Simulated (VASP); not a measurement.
Input of a VASP 6.6.1 run:

INCAR

```
SYSTEM = In3Cu
PREC     = Accurate       ! precision mode
ENCUT    = 820            ! plane-wave cutoff, eV
EDIFF    = 1E-6           ! SCF threshold, eV
ISMEAR   = 0              ! smearing method
SIGMA    = 0.1            ! smearing width, eV
LREAL    = .FALSE.        ! projectors in reciprocal space
LASPH    = .TRUE.         ! aspherical terms in the spheres
NELM     = 200            ! most SCF steps
ALGO     = Normal         ! electronic algorithm
ISIF     = 2              ! what is computed and relaxed
LWAVE    = .FALSE.        ! write WAVECAR
LCHARG   = .FALSE.        ! write CHGCAR
LMAXMIX  = 4              ! l up to which the mixer works
LDAU     = .TRUE.         ! DFT+U
LDAUTYPE = 1            
LDAUL    = 2 -1           ! shell
LDAUU    = 6.9 0          ! U, eV
LDAUJ    = 0.55 0       
LDAUPRINT= 1            
GGA      = RP             ! functional
NBANDS   = 37             ! bands
GGA_COMPAT= .FALSE.
```

The input KPOINTS:

```
regular mesh
0
G
  3 3 3
  0 0 0
```

The input POSCAR:

```
In3Cu
1.0
    4.3184245796      0.0000000000      0.0000000000
    0.0000000000      4.3184245796      0.0000000000
    0.0000000000      0.0000000000      4.3184245796
In Cu
3 1
Direct
    0.0000000000      0.5000000000      0.5000000000
    0.5000000000      0.0000000000      0.5000000000
    0.5000000000      0.5000000000      0.0000000000
    0.0000000000      0.0000000000      0.0000000000
```

Potentials or basis: VASP PAW PBE potentials, release 64 (In_d, Cu_sv_GW).

Run with:

```sh
$ cat potpaw_PBE.64/In_d/POTCAR potpaw_PBE.64/Cu_sv_GW/POTCAR > POTCAR
$ mpirun -np 1 vasp_std > vasp.out
```

Task: What does it give for the band gap on the k mesh?

Result: Zero (bands 29 and 30 overlap by 1.23 eV).

Task: Estimate the pressure.

Result: 4.9 GPa.

Eigenvalues of the final occupation matrices:
```
    site  spin  trace               eigenvalues
site 1 d     1   5.00  0.99 1.00 1.00 1.00 1.00
site 1 d     2   5.00  0.99 1.00 1.00 1.00 1.00
site 2 d     1   5.00  0.99 1.00 1.00 1.00 1.00
site 2 d     2   5.00  0.99 1.00 1.00 1.00 1.00
site 3 d     1   5.00  0.99 1.00 1.00 1.00 1.00
site 3 d     2   5.00  0.99 1.00 1.00 1.00 1.00
```

Caveat: the k points lie up to 0.48 Å⁻¹ apart, too coarse for converged energies and pressures of a metal; the PAW data sets were made with another functional, which shifts forces and pressure a little; spin-orbit coupling is left out, which moves the levels of the heavy elements; U without spin polarisation on a metal has little footing; the U is typed as a test and isn't derived for this compound.

Timing: the RPBE+U single point behind this (4 atoms in its input) took 31 s of wall time on one MPI rank of AMD EPYC 7R13 (Zen 3). The host was shared with other jobs.
